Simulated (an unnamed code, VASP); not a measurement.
## One calculation of Al5Cu, two programs

File INCAR:

```
SYSTEM = Al5Cu
ALGO = Normal ; EDIFF = 1E-7
EDIFFG = -0.04 ; ENCUT = 820
GGA = PE ; GGA_COMPAT = .False.
IBRION = 2 ; ISIF = 3
ISMEAR = 0 ; LASPH = .True.
LCHARG = .False. ; LREAL = .False.
LWAVE = .False. ; NELM = 120
NELMIN = 4 ; NSW = 90
PREC = Accurate ; SIGMA = 0.1
```

KPOINTS

```
k-points
0
Gamma
  6 6 2
  0 0 0
```

The input POSCAR:

```
Al5Cu
1.0
    2.7772001600      0.0000000000      0.0000000000
   -1.3886000800      2.4051258900      0.0000000000
    0.0000000000      0.0000000000     13.6054466300
Al Cu
5 1
Direct
    0.0000000000      0.0000000000      0.0000000000
    0.3333333300      0.6666666700      0.8333333300
    0.6666666700      0.3333333300      0.6666666700
    0.3333333300      0.6666666700      0.3333333300
    0.6666666700      0.3333333300      0.1666666700
    0.0000000000      0.0000000000      0.5000000000
```

Input for the unnamed code:

```yaml
crystal:
  lattice:
    - [2.77720016, 0.0, 0.0]
    - [-1.38860008, 2.40512589, 0.0]
    - [0.0, 0.0, 13.60544663]
  atoms:
    - { symbol: Al, position: [0.0, 0.0, 0.0] }
    - { symbol: Al, position: [0.33333333, 0.66666667, 0.83333333] }
    - { symbol: Al, position: [0.66666667, 0.33333333, 0.66666667] }
    - { symbol: Al, position: [0.33333333, 0.66666667, 0.33333333] }
    - { symbol: Al, position: [0.66666667, 0.33333333, 0.16666667] }
    - { symbol: Cu, position: [0.0, 0.0, 0.5] }
basis:
  ecutwfc: 420
kpoints:
  mp_grid: { grid: [6, 6, 2] }
hamiltonian:
  xc: pbe
scf:
  occupations: { method: gaussian, width: 0.1 }
  lower_state_search: "off"
output:
  forces: true
  stress: true
  eigenvalues: true
relax:
  adjacent_minimum: "off"
  f_tol: 0.04
  max_steps: 70
  cell: { stress_tol: 0.4 }
```

Alike in both runs: task relaxation of cell and atoms; functional PBE; k mesh 6 × 6 × 2; occupations gaussian, width 0.1 eV; no spin polarisation.

```csv
,VASP,unnamed code
version,VASP 6.6.1,unnamed code
potentials or method,"VASP PAW PBE potentials, release 64 (Al, Cu_sv_GW)","scalar-relativistic, plane waves, PAW"
plane-wave cutoff (eV),820,420
valence electrons in the cell,34,34
```

VASP gave:

| Quantity | Value |
| --- | --- |
| gap on the k mesh at the Fermi level, each at its own relaxed structure (eV) | none |
| relaxed volume (Å³/atom) | 15.61 |
| relaxed length of the cell vector where the two differ most in proportion (Å) | 13.597 |

What did the unnamed code give for the same quantities?

gap on the k mesh at the Fermi level, each at its own relaxed structure (eV): none; relaxed volume (Å³/atom): 15.62; relaxed length of the cell vector where the two differ most in proportion (Å): 13.581.

A gap of «none» marks a metal or a gap that the smearing closes.

The k mesh is coarse, so the values compare programs but aren't converged. Noted on VASP's run: the highest band is partly filled, so the run has too few bands.

Time and hardware:

- unnamed code: 7.5 s of wall time on 1 thread of an Arm Neoverse V2, started by `dft run input.yaml --threads 1 --pin off --max-ram 2560MiB --backend cpu --events-out ev --progress --plain --runs-dir out`.

Each time is that of a single run on a shared host, so it is rough. The unnamed code's time covers its whole relaxation, of 4 steps. The unnamed code was a development build. These times show the scale of the cost.
